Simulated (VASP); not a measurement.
# CdS (I-4m2) in VASP: G0W0 quasiparticle levels with PBE

Aim: the G0W0 quasiparticle levels of CdS with PBE.

Program: VASP 6.6.1. These are calculated values, not measurements. Logs are shortened: lines on timing, memory, paths and dates and some standing lists are left out, and cuts for length are marked.

## Step 1: The cell of the first run

The structure is tetragonal, space group I-4m2 (No. 119). The conventional cell has a = 4.157 Å, b = 4.157 Å, c = 6.025 Å, α = 90.00°, β = 90.00°, γ = 90.00°. Within 3.4 Å of Cd (site symmetry -4m2) lie 4 S at 2.57 Å. S (site symmetry -4m2) has 4 Cd at 2.57 Å within 3.4 Å.

## Step 2: G0W0 quasiparticle levels, PBE

File POSCAR:

```
CdS
1.0
    0.0000000000      2.9392148365      3.0126952074
    2.9392148365      0.0000000000      3.0126952074
    2.9392148365      2.9392148365      0.0000000000
Cd S
1 1
Direct
    0.0000000000      0.0000000000      0.0000000000
    0.2500000000      0.2500000000      0.2500000000
```

File INCAR.step1:

```
SYSTEM = CdS
PREC = Accurate
ENCUT = 500
EDIFF = 1E-8
ISMEAR = 0
SIGMA = 0.01
LREAL = .FALSE.
LASPH = .TRUE.
NELM = 80
ALGO = Normal
LWAVE = .TRUE.
LCHARG = .FALSE.
GGA = PE
```

File INCAR.step2:

```
SYSTEM = CdS
PREC = Accurate
ENCUT = 500
EDIFF = 1E-8
ISMEAR = 0
SIGMA = 0.01
LREAL = .FALSE.
LASPH = .TRUE.
NELM = 1
ALGO = Exact
LWAVE = .TRUE.
LCHARG = .FALSE.
GGA = PE
NBANDS = 226
LOPTICS = .TRUE.
ISTART = 1
```

File INCAR.step3:

```
SYSTEM = CdS
PREC = Accurate
ENCUT = 500
EDIFF = 1E-8
ISMEAR = 0
SIGMA = 0.01
LREAL = .FALSE.
LASPH = .TRUE.
ALGO = EVGW0
LWAVE = .FALSE.
LCHARG = .FALSE.
GGA = PE
NELMGW = 1
NBANDS = 226
ENCUTGW = 150.0
NOMEGA = 96
PRECFOCK = Fast
ISTART = 1
NBANDSGW = 17
OMEGAMAX = 20
```

File KPOINTS:

```
regular mesh
0
G
  4 4 4
  0 0 0
```

Potentials or basis: VASP PAW PBE potentials, release 64 (Cd_GW, S_GW).

Run with:

```bash
$ cat potpaw_PBE.64/Cd_GW/POTCAR potpaw_PBE.64/S_GW/POTCAR > POTCAR
$ cp INCAR.step1 INCAR
$ mpirun -np 1 vasp_std > vasp.out
$ cp INCAR.step2 INCAR
$ mpirun -np 1 vasp_std > vasp.out
$ cp INCAR.step3 INCAR
$ mpirun -np 1 vasp_std > vasp.out
```

OUTCAR:

```text
SYSTEM = CdS
   PREC = Accurate
   ENCUT = 500
   EDIFF = 1E-8
   ISMEAR = 0
   LREAL = .FALSE.
   LASPH = .TRUE.
   GGA = PE
   NELMGW = 1
   ENCUTGW = 150.0
   PRECFOCK = Fast
   ISTART = 1

 ion  position               nearest neighbor table
   1  0.000  0.000  0.000-   2 2.57   2 2.57   2 2.57   2 2.57
   2  0.250  0.250  0.250-   1 2.57   1 2.57   1 2.57   1 2.57

  LATTYP: Found a body centered tetragonal cell.
 ALAT       =     4.1566774845
 C/A-ratio  =     1.4495689014

  Lattice vectors:

 A1 = (  -2.9392148365,   0.0000000000,   3.0126952074)
 A2 = (   2.9392148365,   0.0000000000,   3.0126952074)
 A3 = (   0.0000000000,   2.9392148365,  -3.0126952074)

Analysis of symmetry for initial positions (statically):
=====================================================================
 Subroutine PRICEL returns:
 Original cell was already a primitive cell.

 Routine SETGRP: Setting up the symmetry group for a
 body centered tetragonal supercell.

 Subroutine GETGRP returns: Found  8 space group operations
 (whereof  8 operations were pure point group operations)
 out of a pool of 16 trial point group operations.

The static configuration has the point symmetry D_2d.

Analysis of symmetry for dynamics (positions and initial velocities):
=====================================================================
 Subroutine PRICEL returns:
 Original cell was already a primitive cell.

 Routine SETGRP: Setting up the symmetry group for a
 body centered tetragonal supercell.

 Subroutine GETGRP returns: Found  8 space group operations
 (whereof  8 operations were pure point group operations)
 out of a pool of 16 trial point group operations.

The dynamic configuration has the point symmetry D_2d.

 Subroutine INISYM returns: Found  8 space group operations
 (whereof  8 operations are pure point group operations),
 and found     1 'primitive' translations

----------------------------------------------------------------------------------------

                                     Primitive cell

  volume of cell :      52.0533

  direct lattice vectors                    reciprocal lattice vectors
     0.000000000  2.939214837  3.012695207    -0.170113458  0.170113458  0.165964349
     2.939214837  0.000000000  3.012695207     0.170113458 -0.170113458  0.165964349
     2.939214837  2.939214837  0.000000000     0.170113458  0.170113458 -0.165964349

  length of vectors
     4.208956672  4.208956672  4.156677485     0.292269298  0.292269298  0.292269298

  position of ions in fractional coordinates (direct lattice)
     0.000000000  0.000000000  0.000000000
     0.250000000  0.250000000  0.250000000

  ion indices of the primitive-cell ions
   primitive index   ion index
                 1           1
                 2           2

----------------------------------------------------------------------------------------

 KPOINTS: regular mesh

Automatic generation of k-mesh.
 Grid dimensions read from file:
 generate k-points for:    4    4    4

 Generating k-lattice:

  Cartesian coordinates                     Fractional coordinates (reciprocal lattice)
    -0.042528365  0.042528365  0.041491087     0.250000000 -0.000000000  0.000000000
     0.042528365 -0.042528365  0.041491087    -0.000000000  0.250000000  0.000000000
     0.042528365  0.042528365 -0.041491087     0.000000000  0.000000000  0.250000000

  Length of vectors
     0.073067324  0.073067324  0.073067324

  Shift w.r.t. Gamma in fractional coordinates (k-lattice)
     0.000000000  0.000000000  0.000000000

 Subroutine IBZKPT returns following result:
 ===========================================

 Found     13 irreducible k-points:

 Following reciprocal coordinates:
            Coordinates               Weight
  0.000000  0.000000  0.000000      1.000000
  0.250000  0.000000  0.000000      8.000000
  0.500000  0.000000  0.000000      4.000000
  0.250000  0.250000  0.000000      2.000000
  0.500000  0.250000  0.000000      8.000000
 -0.250000  0.250000  0.000000      4.000000
  0.500000  0.500000  0.000000      1.000000
  0.250000  0.000000  0.250000      4.000000
  0.500000  0.000000  0.250000     16.000000
 -0.250000  0.000000  0.250000      8.000000
 -0.250000  0.500000  0.250000      4.000000
  0.500000  0.000000  0.500000      2.000000
 -0.250000  0.250000  0.500000      2.000000
   k-points           NKPTS =     13   k-points in BZ     NKDIM =     64   number of bands    NBANDS=    226
   number of dos      NEDOS =    301   number of ions     NIONS =      2
   total plane-waves  NPLWV =  30720
   dimension x,y,z NGX =    32 NGY =   32 NGZ =   30
   dimension x,y,z NGXF=    64 NGYF=   64 NGZF=   60
   ions per type =               1   1
   NGX,Y,Z   is equivalent  to a cutoff of  12.64, 12.64, 12.00 a.u.
   NGXF,Y,Z  is equivalent  to a cutoff of  25.28, 25.28, 24.00 a.u.
 SYSTEM =  CdS
   PREC   = accura    normal or accurate (medium, high low for compatibility)
   ISTART =      1    job   : 0-new  1-cont  2-samecut
   ICHARG =      0    charge: 1-file 2-atom 10-const
   ISPIN  =      1    spin polarized calculation?
   LNONCOLLINEAR =      F non collinear calculations
   LSORBIT =      F    spin-orbit coupling
   LASPH  =      T    aspherical Exc in radial PAW
   ENCUT  =  500.0 eV  36.75 Ry    6.06 a.u.   7.67  7.67  7.58*2*pi/ulx,y,z
   NELM   =     60;   NELMIN=  2; NELMDL=  0     # of ELM steps
   EDIFF  = 0.1E-07   stopping-criterion for ELM
   LREAL  =      F    real-space projection
   EDIFFG = 0.1E-06   stopping-criterion for IOM
   NSW    =      0    number of steps for IOM
   IBRION =     -1    ionic relax: 0-MD 1-quasi-New 2-CG
   NFREE  =      0    steps in history (QN), initial steepest desc. (CG)
   ISIF   =      0    stress and relaxation
   ISYM   =      3    0-nonsym 1-usesym 2-fastsym
   POTIM  = 0.5000    time-step for ionic-motion
   TEBEG  =    0.0;   TEEND  =   0.0 temperature during run
   PSTRESS=    0.0 pullay stress
   NELECT =      18.0000    total number of electrons
   NUPDOWN=      -1.0000    fix difference up-down
   EMIN   =  10.00;   EMAX   =-10.00  energy-range for DOS
   EFERMI =   0.00;   METHOD = LEGACY
   ISMEAR =     0;   SIGMA  =   0.01  broadening in eV -4-tet -1-fermi 0-gaus
   EFERMI_NEDOS =   21; number of points for ismear=-14 and -15
   IALGO  =     38    algorithm
   IMIX   =      4    mixing-type and parameters
     AMIX     =   0.40;   BMIX     =  1.00
     AMIX_MAG =   1.60;   BMIX_MAG =  1.00
  volume/ion in A,a.u.               =      26.03       175.64
  Fermi-wavevector in a.u.,A,eV,Ry     =   1.149079  2.171444 17.964881  1.320381
  Thomas-Fermi vector in A             =   2.285750
   LORBIT       =      0    0 simple, 1 ext, 2 COOP (PROOUT), +10 PAW based schemes
   GGA     = PE    functional components
   LHFCALC =     T    Hartree Fock is set to
   PRECFOCK=fast      Normal, Fast or Accurate (Low or Medium for compatibility)
   ENCUT4O =  -1.0   cutoff for four orbital integrals eV
   NKREDX  =     1    reduce k-point grid by
   NKREDY  =     1    reduce k-point grid by
   NKREDZ  =     1    reduce k-point grid by
   AEXX    =    1.0000 exact exchange contribution
   HFSCREEN=    0.0000 screening length (either q_TF or 0.3 A-1)
   HFSCREENC=   0.0000 screening length for correlation (either q_TF or 0.3 A-1)
   ENCUTFOCK=  -1.0 apply spherical cutoff to Coloumb kernel
   IVDW    =     0    specifies the selected vdW correction
   LEPSILON=     F    determine dielectric tensor
   LRPA    =     F    only Hartree local field effects (RPA)
   LRPAFORCE           =     F    calculate RPA forces
   ENCUTGW             = 150.0    cutoff for response function in eV
   ENCUTGWSOFT         = 120.0    soft cutoff for Coulomb kernel in GW response function in eV
   ENCUTLF             =  -1.0    cutoff for local field effects
   NELMGW              =     1    number of iterations in solving QP/BSE equation
   NELMHF              =     1    number of iterations in the inner HF iteration
   NKREDLFX            =     1    NKREDLFY  =   1   NKREDLFZ  =   1
 non-spin polarized calculation
 Gauss-broadening in eV      SIGMA  =   0.01
  energy-cutoff  :      500.00
  volume of cell :       52.05
 maximum number of plane-waves:      1332
 NGX is ok and might be reduce to    32
   NGX = 15   NGY = 15   NGZ = 15
 maximum number of plane-waves:       222
 NGX is ok and might be reduce to    18

 QP shifts <psi_nk| G(iteration)W_0 |psi_nk>: iteration 1
 for sc-GW calculations column KS-energies equals QP-energies in previous step
 and V_xc(KS)=  KS-energies - (<T + V_ion + V_H > + <T+V_H+V_ion>^1  + <V_x>^1)

 k-point   1 :       0.0000    0.0000    0.0000
  band No.  KS-energies  QP-energies   sigma(KS)   V_xc(KS)     V^pw_x(r,r')   Z            occupation Imag(sigma)

      1      -9.8697     -10.2526     -13.6401     -12.9913     -20.8549       0.5902       2.0000       0.9894
      2      -5.3838      -7.1993     -17.8302     -15.1758     -22.9295       0.6840       2.0000       0.1533
      3      -5.3691      -7.1852     -17.8439     -15.1912     -22.9520       0.6846       2.0000       0.1560
      4      -5.3691      -7.1852     -17.8439     -15.1912     -22.9520       0.6846       2.0000       0.1560
      5      -4.9635      -6.9087     -18.2833     -15.4871     -23.2372       0.6957       2.0000       0.0959
      6      -4.9564      -6.9046     -18.3056     -15.5040     -23.2569       0.6954       2.0000       0.0959
[... 9 lines left out ...]
     16      13.6782      14.0282     -10.0610     -10.5451      -4.7975       0.7230       0.0000      -0.2775
     17      15.0382      14.8507      -7.2791      -7.0259      -2.0551       0.7406       0.0000      -0.4268

 k-point   2 :       0.2500    0.0000    0.0000
  band No.  KS-energies  QP-energies   sigma(KS)   V_xc(KS)     V^pw_x(r,r')   Z            occupation Imag(sigma)

      1      -9.6774     -10.0980     -13.9357     -13.2460     -21.0636       0.6099       2.0000       0.9835
      2      -5.3176      -7.1439     -17.9020     -15.2355     -22.9928       0.6849       2.0000       0.1506
      3      -5.3060      -7.1330     -17.9175     -15.2508     -23.0141       0.6851       2.0000       0.1517
      4      -5.1437      -6.9418     -17.6718     -15.0634     -22.7075       0.6893       2.0000       0.1641
      5      -4.9557      -6.9061     -18.2938     -15.4969     -23.2524       0.6974       2.0000       0.0976
      6      -4.9557      -6.9061     -18.2938     -15.4969     -23.2524       0.6974       2.0000       0.0976
[... 9 lines left out ...]
     16      13.4085      13.1996      -7.2031      -6.9220      -2.1081       0.7431       0.0000      -0.3219
     17      16.8472      16.8519      -8.3265      -8.3328      -2.5715       0.7513       0.0000      -0.6145

 k-point   3 :       0.5000    0.0000    0.0000
  band No.  KS-energies  QP-energies   sigma(KS)   V_xc(KS)     V^pw_x(r,r')   Z            occupation Imag(sigma)
[... 190 lines left out ...]
      1      -9.3626      -9.8578     -14.4923     -13.7226     -21.4895       0.6433       2.0000       0.9484
      2      -5.1813      -7.0510     -17.7333     -15.0294     -22.6910       0.6915       2.0000       0.1338
      3      -5.0850      -6.9684     -18.2258     -15.5083     -23.2966       0.6931       2.0000       0.1385
      4      -5.0595      -6.9504     -18.2621     -15.5325     -23.3214       0.6928       2.0000       0.1342
      5      -4.8839      -6.8473     -18.3875     -15.5820     -23.3546       0.6998       2.0000       0.0951
      6      -4.5426      -6.3366     -17.9623     -15.3869     -22.9275       0.6966       2.0000       0.1442
[... 9 lines left out ...]
     16      15.2023      15.5126     -10.0973     -10.5216      -4.4857       0.7312       0.0000      -0.4319
     17      15.4539      15.8327     -10.4361     -10.9548      -4.7056       0.7303       0.0000      -0.4666

 k-point  13 :      -0.2500    0.2500    0.5000
  band No.  KS-energies  QP-energies   sigma(KS)   V_xc(KS)     V^pw_x(r,r')   Z            occupation Imag(sigma)

      1      -9.3638      -9.8508     -14.4825     -13.7218     -21.4912       0.6401       2.0000       0.9458
      2      -5.1676      -7.0525     -18.1154     -15.3956     -23.1847       0.6930       2.0000       0.1388
      3      -5.1600      -7.0265     -17.9360     -15.2361     -22.9549       0.6913       2.0000       0.1390
      4      -4.9923      -6.9303     -18.3012     -15.5195     -23.2975       0.6967       2.0000       0.1122
      5      -4.9528      -6.8867     -18.2300     -15.4524     -23.1951       0.6962       2.0000       0.1043
      6      -4.3934      -6.1968     -18.2491     -15.6603     -23.2222       0.6966       2.0000       0.1381
[... 9 lines left out ...]
     16      15.3334      15.7901     -10.9430     -11.5699      -5.0440       0.7285       0.0000      -0.5145
     17      15.4969      15.8877     -10.0753     -10.6131      -4.2114       0.7267       0.0000      -0.4791
```

It took 7.4 min on 1 thread of Intel Xeon 6975P-C (Granite Rapids), shared host; peak memory 0.67 GiB.

Results:

| Property | Result |
| --- | --- |
| Quasiparticle gap | 1.75 eV |
| Least direct quasiparticle gap | 1.75 eV |
| Band gap of the starting levels on the mesh | 1.00 eV |
| Least direct gap of the starting levels on the mesh | 1.00 eV |

Caveat: the k points lie up to 0.46 Å⁻¹ apart; bands, screening cutoff and mesh are small and nothing is extrapolated, so the quasiparticle values aren't converged; the structure was generated, so it needn't be the stable form of CdS.
